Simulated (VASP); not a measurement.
## YN: single point with PBE

YN:

```
Y N
1.0
     0.00000    2.64799    2.64799
     2.64799    0.00000    2.64799
     2.64799    2.64799    0.00000
Y N
1 1
Direct
  0.00000 0.00000 0.00000
  0.75000 0.75000 0.75000
```

```yaml
Program: VASP 6.6.1
Task: single point
Functional: PBE
Potentials_or_basis: VASP PAW PBE potentials, release 64 (Y_sv, N)
Cutoff: 600 eV
k_mesh: 6 × 6 × 6
Occupations: tetrahedron
Spin: no spin polarisation
```

The pressure is -1.3 GPa. The band gap on the k mesh is 2.03 eV (least direct gap 2.23 eV).

Levels at points of the mesh, in eV from the valence-band top:
```
           k point  band 5  band 6  band 7  band 8  band 9  band 10  band 11  band 12
(0.00, 0.00, 0.00)  -11.83   -1.50   -1.50   -1.50    2.03     5.41     5.41     8.48
(0.50, 0.00, 0.00)  -11.08   -1.52   -1.02   -1.02    4.30     5.70     5.70     6.65
(0.50, 0.50, 0.00)  -10.83   -2.54   -0.02   -0.02    2.30     5.12     6.92     7.37
```

It took 22 s on 1 thread of AMD EPYC 7R43 64-Core Processor (Zen 3) (shared host), peak memory 0.15 GiB.

A k mesh can miss the band edges.
